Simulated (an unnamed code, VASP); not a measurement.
# Si8N: VASP beside the unnamed code

```
CELL_PARAMETERS angstrom
7.70216 0.00000 0.00000
0.00000 6.36468 0.00000
0.00000 0.00000 22.25254
ATOMIC_POSITIONS crystal
Si 0.00000 0.93707 0.17975
Si 0.50000 0.93707 0.17975
Si 0.00000 0.56293 0.17975
Si 0.50000 0.56293 0.17975
Si 0.25000 0.43707 0.22971
Si 0.75000 0.43707 0.22971
Si 0.25000 0.06293 0.22971
Si 0.75000 0.06293 0.22971
Si 0.25000 0.93330 0.33026
Si 0.75000 0.93330 0.33026
Si 0.25000 0.56670 0.33026
Si 0.75000 0.56670 0.33026
Si 0.00000 0.42599 0.37086
Si 0.50000 0.42599 0.37086
Si 0.00000 0.07401 0.37086
Si 0.50000 0.07401 0.37086
N 0.00000 0.22292 0.42119
N 0.00000 0.62906 0.42119
```

Alike in both runs: task single point; functional PBE; k mesh 4 × 4 × 1; occupations gaussian, width 0.05 eV; no spin polarisation.

|  | VASP | unnamed code |
| --- | --- | --- |
| version | VASP 6.6.1 | unnamed code |
| potentials or method | VASP PAW PBE potentials, release 64 (Si, N) | scalar-relativistic, plane waves, PAW |
| plane-wave cutoff (eV) | 520 | 420 |
| valence electrons in the cell | 74 | 74 |

The unnamed code gave:

| Property | Result |
| --- | --- |
| gap on the k mesh at the Fermi level (eV) | none |
| rms of the force components (eV/Å) | 2.129 |

Question: What did VASP give for the same quantities?

Answer: gap on the k mesh at the Fermi level (eV): none; rms of the force components (eV/Å): 2.121.

Atom by atom the forces differ by 0.013 eV/Å (rms over components). A gap of «none» marks a metal or a gap that the smearing closes.

Run times:

- unnamed code: 55 s of wall time on 1 thread of an Arm Neoverse V2, started by `dft run input.yaml --threads 1 --pin off --max-ram 3072MiB --backend cpu --events-out ev --progress --plain --runs-dir out`.

Each time is that of a single run on a shared host, so it is rough. A time includes anything else that the run computed. The unnamed code was a development build.
